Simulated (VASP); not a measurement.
# HfO2 (Fm-3m) in VASP: a series of runs

Aim: see how the results for HfO2 move with the level of theory and the settings. Levels: HSE06, r2SCANh. Tasks: single point.

Program: VASP 6.6.1. These are calculated values, not measurements. Logs are shortened: lines on timing, memory, paths and dates and some standing lists are left out, and cuts for length are marked.

## 1. The cell of the first run

The structure is cubic, space group Fm-3m (No. 225). The conventional cell has a = 5.058 Å, b = 5.058 Å, c = 5.058 Å, α = 90.00°, β = 90.00°, γ = 90.00°. Within 2.9 Å of Hf (site symmetry m-3m) lie 8 O at 2.19 Å. Within 2.9 Å of O (site symmetry -43m) lie 4 Hf at 2.19 Å and 6 O at 2.53 Å.

## 2. Single point, HSE06

POSCAR reads:

```
HfO2
1.0
    0.0000000000      2.5291823175      2.5291823175
    2.5291823175      0.0000000000      2.5291823175
    2.5291823175      2.5291823175      0.0000000000
Hf O
1 2
Direct
    0.0000000000      0.0000000000      0.0000000000
    0.2500000000      0.2500000000      0.2500000000
    0.7500000000      0.7500000000      0.7500000000
```

INCAR.step1 reads:

```
SYSTEM = HfO2
  PREC = Accurate
  ENCUT = 520
  EDIFF = 1E-5
  ISMEAR = 0
  SIGMA = 0.01
  LREAL = .False.
  LASPH = .True.
  NELM = 80
  ALGO = Normal
  ISIF = 2
  LWAVE = .True.
  LCHARG = .False.
  NBANDS = 18
  GGA = PE
  KPAR = 2
```

INCAR.step2 reads:

```
SYSTEM = HfO2
  PREC = Accurate
  ENCUT = 520
  EDIFF = 1E-6
  ISMEAR = 0
  SIGMA = 0.01
  LREAL = .False.
  LASPH = .True.
  NELM = 80
  ALGO = Normal
  ISIF = 2
  LWAVE = .False.
  LCHARG = .False.
  GGA = PE
  LHFCALC = .True.
  HFSCREEN = 0.2079
  PRECFOCK = Normal
  NBANDS = 18
  ISTART = 1
  KPAR = 2
```

KPOINTS reads:

```
Automatic mesh
0
Gamma
  6 6 6
  0 0 0
```

Potentials or basis: VASP PAW PBE potentials, release 64 (Hf_pv, O).

Launch:

```bash
$ cat potpaw_PBE.64/Hf_pv/POTCAR potpaw_PBE.64/O/POTCAR > POTCAR
$ cp INCAR.step1 INCAR
$ mpirun -np 2 vasp_std > vasp.out
$ cp INCAR.step2 INCAR
$ mpirun -np 2 vasp_std > vasp.out
```

OUTCAR:

```text
SYSTEM = HfO2
   PREC = Accurate
   ENCUT = 520
   EDIFF = 1E-6
   ISMEAR = 0
   LREAL = .False.
   LASPH = .True.
   NELM = 80
   ISIF = 2
   GGA = PE
   LHFCALC = .True.
   HFSCREEN = 0.2079
   PRECFOCK = Normal
   ISTART = 1

 ion  position               nearest neighbor table
   1  0.000  0.000  0.000-   3 2.19   3 2.19   3 2.19   2 2.19   3 2.19   2 2.19   2 2.19   2 2.19

   2  0.250  0.250  0.250-   1 2.19   1 2.19   1 2.19   1 2.19
   3  0.750  0.750  0.750-   1 2.19   1 2.19   1 2.19   1 2.19

  LATTYP: Found a face centered cubic cell.
 ALAT       =     5.0583646350

  Lattice vectors:

 A1 = (   0.0000000000,   2.5291823175,   2.5291823175)
 A2 = (   2.5291823175,   0.0000000000,   2.5291823175)
 A3 = (   2.5291823175,   2.5291823175,   0.0000000000)

Analysis of symmetry for initial positions (statically):
=====================================================================
 Subroutine PRICEL returns:
 Original cell was already a primitive cell.

 Routine SETGRP: Setting up the symmetry group for a
 face centered cubic supercell.

 Subroutine GETGRP returns: Found 48 space group operations
 (whereof 48 operations were pure point group operations)
 out of a pool of 48 trial point group operations.

The static configuration has the point symmetry O_h .

Analysis of symmetry for dynamics (positions and initial velocities):
=====================================================================
 Subroutine PRICEL returns:
 Original cell was already a primitive cell.

 Routine SETGRP: Setting up the symmetry group for a
 face centered cubic supercell.

 Subroutine GETGRP returns: Found 48 space group operations
 (whereof 48 operations were pure point group operations)
 out of a pool of 48 trial point group operations.

The dynamic configuration has the point symmetry O_h .

 Subroutine INISYM returns: Found 48 space group operations
 (whereof 48 operations are pure point group operations),
 and found     1 'primitive' translations

----------------------------------------------------------------------------------------

                                     Primitive cell

  volume of cell :      32.3572

  direct lattice vectors                    reciprocal lattice vectors
     0.000000000  2.529182318  2.529182318    -0.197692352  0.197692352  0.197692352
     2.529182318  0.000000000  2.529182318     0.197692352 -0.197692352  0.197692352
     2.529182318  2.529182318  0.000000000     0.197692352  0.197692352 -0.197692352

  length of vectors
     3.576803935  3.576803935  3.576803935     0.342413197  0.342413197  0.342413197

  position of ions in fractional coordinates (direct lattice)
     0.000000000  0.000000000  0.000000000
     0.250000000  0.250000000  0.250000000
     0.750000000  0.750000000  0.750000000

  ion indices of the primitive-cell ions
   primitive index   ion index
                 1           1
                 2           2
                 3           3

----------------------------------------------------------------------------------------

 KPOINTS: Automatic mesh

Automatic generation of k-mesh.
 Grid dimensions read from file:
 generate k-points for:    6    6    6

 Generating k-lattice:

  Cartesian coordinates                     Fractional coordinates (reciprocal lattice)
    -0.032948725  0.032948725  0.032948725     0.166666667  0.000000000  0.000000000
     0.032948725 -0.032948725  0.032948725     0.000000000  0.166666667  0.000000000
     0.032948725  0.032948725 -0.032948725     0.000000000  0.000000000  0.166666667

  Length of vectors
     0.057068866  0.057068866  0.057068866

  Shift w.r.t. Gamma in fractional coordinates (k-lattice)
     0.000000000  0.000000000  0.000000000

 Subroutine IBZKPT returns following result:
 ===========================================

 Found     16 irreducible k-points:

 Following reciprocal coordinates:
            Coordinates               Weight
  0.000000  0.000000  0.000000      1.000000
  0.166667  0.000000  0.000000      8.000000
  0.333333  0.000000  0.000000      8.000000
  0.500000  0.000000  0.000000      4.000000
  0.166667  0.166667  0.000000      6.000000
  0.333333  0.166667  0.000000     24.000000
[... 8 lines left out ...]
 -0.333333  0.333333  0.166667     24.000000
 -0.333333  0.500000  0.166667     12.000000
   k-points           NKPTS =     16   k-points in BZ     NKDIM =    216   number of bands    NBANDS=     18
   number of dos      NEDOS =    301   number of ions     NIONS =      3
   total plane-waves  NPLWV =  21952
   dimension x,y,z NGX =    28 NGY =   28 NGZ =   28
   dimension x,y,z NGXF=    56 NGYF=   56 NGZF=   56
   ions per type =               1   2
   NGX,Y,Z   is equivalent  to a cutoff of  13.01, 13.01, 13.01 a.u.
   NGXF,Y,Z  is equivalent  to a cutoff of  26.03, 26.03, 26.03 a.u.
 SYSTEM =  HfO2
   PREC   = accura    normal or accurate (medium, high low for compatibility)
   ISTART =      1    job   : 0-new  1-cont  2-samecut
   ICHARG =      0    charge: 1-file 2-atom 10-const
   ISPIN  =      1    spin polarized calculation?
   LNONCOLLINEAR =      F non collinear calculations
   LSORBIT =      F    spin-orbit coupling
   LASPH  =      T    aspherical Exc in radial PAW
   ENCUT  =  520.0 eV  38.22 Ry    6.18 a.u.   6.65  6.65  6.65*2*pi/ulx,y,z
   NELM   =     80;   NELMIN=  2; NELMDL=  0     # of ELM steps
   EDIFF  = 0.1E-05   stopping-criterion for ELM
   LREAL  =      F    real-space projection
   EDIFFG = 0.1E-04   stopping-criterion for IOM
   NSW    =      0    number of steps for IOM
   IBRION =     -1    ionic relax: 0-MD 1-quasi-New 2-CG
   NFREE  =      0    steps in history (QN), initial steepest desc. (CG)
   ISIF   =      2    stress and relaxation
   ISYM   =      3    0-nonsym 1-usesym 2-fastsym
   POTIM  = 0.5000    time-step for ionic-motion
   TEBEG  =    0.0;   TEEND  =   0.0 temperature during run
   PSTRESS=    0.0 pullay stress
   NELECT =      22.0000    total number of electrons
   NUPDOWN=      -1.0000    fix difference up-down
   EMIN   =  10.00;   EMAX   =-10.00  energy-range for DOS
   EFERMI =   0.00;   METHOD = LEGACY
   ISMEAR =     0;   SIGMA  =   0.01  broadening in eV -4-tet -1-fermi 0-gaus
   EFERMI_NEDOS =   21; number of points for ismear=-14 and -15
   IALGO  =     38    algorithm
   IMIX   =      1    mixing-type and parameters
     AMIX     =   0.40;   BMIX     =  1.00
     AMIX_MAG =   1.60;   BMIX_MAG =  1.00
  volume/ion in A,a.u.               =      10.79        72.79
  Fermi-wavevector in a.u.,A,eV,Ry     =   1.439546  2.720348 28.195259  2.072293
  Thomas-Fermi vector in A             =   2.558390
   LORBIT       =      0    0 simple, 1 ext, 2 COOP (PROOUT), +10 PAW based schemes
   GGA     = PE    functional components
   LHFCALC =     T    Hartree Fock is set to
   PRECFOCK=normal    Normal, Fast or Accurate (Low or Medium for compatibility)
   ENCUT4O =  -1.0   cutoff for four orbital integrals eV
   NKREDX  =     1    reduce k-point grid by
   NKREDY  =     1    reduce k-point grid by
   NKREDZ  =     1    reduce k-point grid by
   AEXX    =    0.2500 exact exchange contribution
   HFSCREEN=    0.2079 screening length (either q_TF or 0.3 A-1)
   HFSCREENC=   0.2079 screening length for correlation (either q_TF or 0.3 A-1)
   ENCUTFOCK=  -1.0 apply spherical cutoff to Coloumb kernel
   IVDW    =     0    specifies the selected vdW correction
   LEPSILON=     F    determine dielectric tensor
   LRPA    =     F    only Hartree local field effects (RPA)
 non-spin polarized calculation
 Gauss-broadening in eV      SIGMA  =   0.01
  energy-cutoff  :      520.00
  volume of cell :       32.36
 maximum number of plane-waves:       893
 NGX is ok and might be reduce to    28
  NGX = 20; NGY = 20; NGZ = 20

 number of electron      21.9999992 magnetization

 Free energy of the ion-electron system (eV)
  ---------------------------------------------------
  ext. energy  EPLUGINS =         0.00000000
  ---------------------------------------------------
  free energy    TOTEN  =       -36.26097317 eV

  energy without entropy =      -36.26097317  energy(sigma->0) =      -36.26097317

 E-fermi :   3.3645     XC(G=0):  -9.7260

 val. band max:        3.2929594315   @ k =   0.5000   0.5000   0.0000
 cond. band min:       8.6571192596   @ k =   0.5000   0.5000   0.0000
 fundamental gap:      5.3641598281
 Fermi energy:         3.3644554581

 k-point     1 :       0.0000    0.0000    0.0000
  band No.  band energies     occupation
      1     -27.8776      2.00000
      2     -27.8776      2.00000
      3     -27.8776      2.00000
      4     -17.2034      2.00000
      5     -13.9661      2.00000
      6      -2.5350      2.00000
[... 10 lines left out ...]
     17      15.7560      0.00000
     18      18.9271      0.00000

 k-point     2 :       0.1667    0.0000    0.0000
  band No.  band energies     occupation
      1     -28.0205      2.00000
      2     -27.8934      2.00000
      3     -27.8934      2.00000
      4     -16.8093      2.00000
      5     -14.2663      2.00000
      6      -2.2516      2.00000
[... 10 lines left out ...]
     17      15.2593      0.00000
     18      18.5954      0.00000

 k-point     3 :       0.3333    0.0000    0.0000
  band No.  band energies     occupation
      1     -28.2870      2.00000
      2     -27.9249      2.00000
      3     -27.9249      2.00000
      4     -16.1021      2.00000
      5     -14.6633      2.00000
      6      -1.6641      2.00000
[... 10 lines left out ...]
     17      14.7525      0.00000
     18      17.4801      0.00000

 k-point     4 :       0.5000    0.0000    0.0000
  band No.  band energies     occupation
      1     -28.4119      2.00000
      2     -27.9406      2.00000
      3     -27.9406      2.00000
      4     -15.8965      2.00000
      5     -14.6545      2.00000
      6      -1.3747      2.00000
[... 207 lines left out ...]
      4     -15.4269      2.00000
      5     -15.0259      2.00000
      6      -2.0715      2.00000
[... 10 lines left out ...]
     17      16.1413      0.00000
     18      18.9655      0.00000

 k-point    15 :      -0.3333    0.3333    0.1667
  band No.  band energies     occupation
      1     -28.2962      2.00000
      2     -28.1692      2.00000
      3     -27.9991      2.00000
      4     -15.2877      2.00000
      5     -14.9757      2.00000
      6      -2.0574      2.00000
[... 10 lines left out ...]
     17      16.9509      0.00000
     18      18.9949      0.00000

 k-point    16 :      -0.3333    0.5000    0.1667
  band No.  band energies     occupation
      1     -28.3433      2.00000
      2     -28.1384      2.00000
      3     -28.0333      2.00000
      4     -15.2146      2.00000
      5     -14.9478      2.00000
      6      -3.0504      2.00000
[... 10 lines left out ...]
     17      18.2363      0.00000
     18      18.9252      0.00000

------------------------ aborting loop because EDIFF is reached ----------------------------------------

  FORCE on cell =-STRESS in cart. coord.  units (eV):
  Direction    XX          YY          ZZ          XY          YZ          ZX
  --------------------------------------------------------------------------------------
  -------------------------------------------------------------------------------------
  Total       -1.0661511     -1.0661511     -1.0661511      0.0000000     -0.0000000     -0.0000000
  in kB      -52.7908839    -52.7908839    -52.7908839      0.0000000     -0.0000000     -0.0000000
  external PRESSURE =     -52.7908839 kB  Pullay stress =       0.0000000 kB

 VOLUME and BASIS-vectors are now :
 -----------------------------------------------------------------------------
  energy-cutoff  :      520.00
  volume of cell :       32.36
      direct lattice vectors                 reciprocal lattice vectors
     0.000000000  2.529182318  2.529182318    -0.197692352  0.197692352  0.197692352
     2.529182318  0.000000000  2.529182318     0.197692352 -0.197692352  0.197692352
     2.529182318  2.529182318  0.000000000     0.197692352  0.197692352 -0.197692352

 POSITION                                       TOTAL-FORCE (eV/Angst)
 -----------------------------------------------------------------------------------
      0.00000      0.00000      0.00000         0.000000      0.000000      0.000000
      1.26459      1.26459      1.26459         0.000000     -0.000000      0.000000
      3.79377      3.79377      3.79377        -0.000000      0.000000     -0.000000
 -----------------------------------------------------------------------------------
    total drift:                               -0.000000     -0.000000     -0.000000

  FREE ENERGIE OF THE ION-ELECTRON SYSTEM (eV)
  ---------------------------------------------------
  free  energy   TOTEN  =       -36.2609731737 eV

  energy  without entropy=      -36.2609731737  energy(sigma->0) =      -36.26097317
```

Run time: 37 min. Hardware: 2 MPI ranks of Intel Xeon Platinum 8259CL at 2.50GHz (Skylake/Cascade Lake), shared host; peak memory 0.26 GiB.

What came out:

* Free energy: -36.2610 eV
* Pressure: -5.3 GPa
* Band gap on the k mesh: 5.36 eV

Caveat: the cell stands under tension; the PAW data sets were made with another functional, which shifts forces and pressure a little; spin-orbit coupling is left out, which moves the levels of the heavy elements.

## 3. Single point, r2SCANh

POSCAR is that of step 2.

INCAR.step1 reads:

```
SYSTEM = HfO2
PREC = Accurate
ENCUT = 520
EDIFF = 1E-5
ISMEAR = 0
SIGMA = 0.01
LREAL = .FALSE.
LASPH = .TRUE.
NELM = 80
ALGO = Normal
ISIF = 2
LWAVE = .TRUE.
LCHARG = .FALSE.
NBANDS = 18
GGA = PE
KPAR = 2
```

INCAR.step2 reads:

```
SYSTEM = HfO2
PREC = Accurate
ENCUT = 520
EDIFF = 1E-6
ISMEAR = 0
SIGMA = 0.01
LREAL = .FALSE.
LASPH = .TRUE.
NELM = 80
ALGO = Normal
ISIF = 2
LWAVE = .FALSE.
LCHARG = .FALSE.
METAGGA = R2SCAN
LHFCALC = .TRUE.
AEXX = 0.1
LMIXTAU = .TRUE.
PRECFOCK = Normal
NBANDS = 18
ISTART = 1
KPAR = 2
```

KPOINTS reads:

```
Automatic mesh
0
G
  6 6 6
  0 0 0
```

Potentials or basis: VASP PAW PBE potentials, release 64 (Hf_pv, O).

Launch:

```bash
$ cat potpaw_PBE.64/Hf_pv/POTCAR potpaw_PBE.64/O/POTCAR > POTCAR
$ cp INCAR.step1 INCAR
$ mpirun -np 2 vasp_std > vasp.out
$ cp INCAR.step2 INCAR
$ mpirun -np 2 vasp_std > vasp.out
```

It took 49 min on 2 MPI ranks of Intel Xeon Platinum 8259CL at 2.50GHz (Skylake/Cascade Lake), shared host; peak memory 0.17 GiB.

The run converged. Its results:

```
Free energy            : -68.1512 eV
Pressure               : -5.8 GPa
Band gap on the k mesh : 5.16 eV
```

Levels at points of the mesh, in eV from the valence-band top:
```csv
k point,band 9,band 10,band 11,band 12,band 13,band 14
"(0.00, 0.00, 0.00)",-0.66,-0.66,-0.66,5.29,5.29,7.34
"(0.50, 0.00, 0.00)",-2.91,-1.97,-1.97,6.02,6.02,8.47
"(0.50, 0.50, 0.00)",-1.62,-1.62,0.00,5.16,6.99,8.13
```

Caveat: the cell stands under tension; the PAW data sets were made with another functional, which shifts forces and pressure a little; spin-orbit coupling is left out, which moves the levels of the heavy elements.
